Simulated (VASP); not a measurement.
The system is Si4Sn.

```
Si Sn
1.0
     4.71735    0.00000    0.00000
     0.00000    4.71735    0.00000
     0.00000    0.00000    4.71735
Si Sn
4 1
Cartesian
  2.3587 0.0000 0.0000
  0.0000 2.3587 0.0000
  0.0000 0.0000 2.3587
  2.3587 2.3587 2.3587
  0.0000 0.0000 0.0000
```

The cell was generated, and may not be a known phase.

| Item | Value |
| --- | --- |
| Program | VASP 6.6.1 |
| Task | relaxation of cell and atoms |
| Functional | PBE |
| Potentials or basis | VASP PAW PBE potentials, release 64 (Si, Sn_d) |
| Cutoff | 500 eV |
| k mesh | 4 × 4 × 4 |
| Occupations | gaussian, width 0.2 eV |
| Spin | no spin polarisation |

At the start: pressure 17.6 GPa; volume 21.00 Å³/atom.

Task: Where does the relaxation end?

Result: Over 3 steps the energy falls by 255.8 meV/atom and the volume is 26.67 Å³/atom (+27.0 %); space group Pm-3m (No. 221, to 0.1 Å) before and after.

The path:
| step | energy change (eV) | largest force (eV/Å) | pressure (GPa) | volume (Å³) |
| --- | --- | --- | --- | --- |
| 1 | 0.0000 | 0.0000 | 17.65 | 104.98 |
| 2 | -1.1890 | 0.0000 | -2.62 | 144.18 |
| 3 | -1.2789 | 0.0000 | 0.17 | 133.37 |

Final structure:
```
CELL_PARAMETERS angstrom
5.10917 0.00000 0.00000
0.00000 5.10917 0.00000
0.00000 0.00000 5.10917
ATOMIC_POSITIONS crystal
Si 0.50000 0.00000 0.00000
Si 0.00000 0.50000 0.00000
Si 0.00000 0.00000 0.50000
Si 0.50000 0.50000 0.50000
Sn 0.00000 0.00000 0.00000
```

Caveat: the volume moved by over 15 % at a fixed basis, so the end points are rough.

Cost: the PBE cell relaxation behind this (5 atoms in its input) needed 42 s (wall time) on one MPI rank of Intel Xeon 8481C. Launch command: `mpirun -np 1 vasp_std > vasp.out`. The host was shared, so the time is rough.
